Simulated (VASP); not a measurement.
# TiH2: single point with LDA

Crystal: TiH2.

```
Ti H
1.0
    -1.59650    1.59650    2.13350
     1.59650   -1.59650    2.13350
     1.59650    1.59650   -2.13350
Ti H
1 2
Direct
  0.01805 0.99831 0.98204
  0.26785 0.74831 0.48185
  0.76813 0.24835 0.48211
```

This cell differs from its parent crystal: atoms moved at random.

* Program: VASP 6.6.1
* Task: single point
* Functional: LDA
* Potentials or basis: VASP PAW LDA potentials, release 64 (Ti_sv, H)
* Cutoff: 520 eV
* k mesh: 8 × 8 × 9
* Occupations: gaussian, width 0.1 eV
* Spin: no spin polarisation
* Dipole correction: no
* Further INCAR settings: ALGO = Normal; EDIFF = 1e-06; NBANDS = 14

```
Pressure               : -8.7 GPa
Band gap on the k mesh : zero (band 7 reaches 7.59 eV, above the bottom of band 8 at 7.34 eV)
```

Forces in eV/Å, atoms in the order of the input:
```
Ti   0.000 -0.002  0.000
H    0.001  0.003  0.000
H   -0.001 -0.001 -0.001
```

Levels at points of the mesh, in eV from the Fermi level:
```csv
k point,band 3,band 4,band 5,band 6,band 7,band 8,band 9,band 10,band 11,band 12
"(0.00, 0.00, 0.00)",-32.97,-32.95,-10.36,-0.35,-0.35,-0.09,0.85,1.29,1.68,14.48
"(0.50, 0.00, 0.00)",-33.03,-32.99,-7.14,-4.96,-0.36,0.06,2.18,2.39,4.79,7.03
"(0.00, 0.50, 0.00)",-33.03,-32.99,-7.14,-4.96,-0.36,0.06,2.18,2.39,4.79,7.04
"(0.50, 0.50, 0.00)",-33.09,-33.07,-5.62,-5.26,-2.98,2.22,2.38,2.55,6.84,7.70
```

Wall time 42 s on 1 thread of Intel Xeon 6975P-C, with other jobs on the host, peak memory 0.2 GiB.

Caveat: the cell differs from its parent crystal (atoms moved at random).
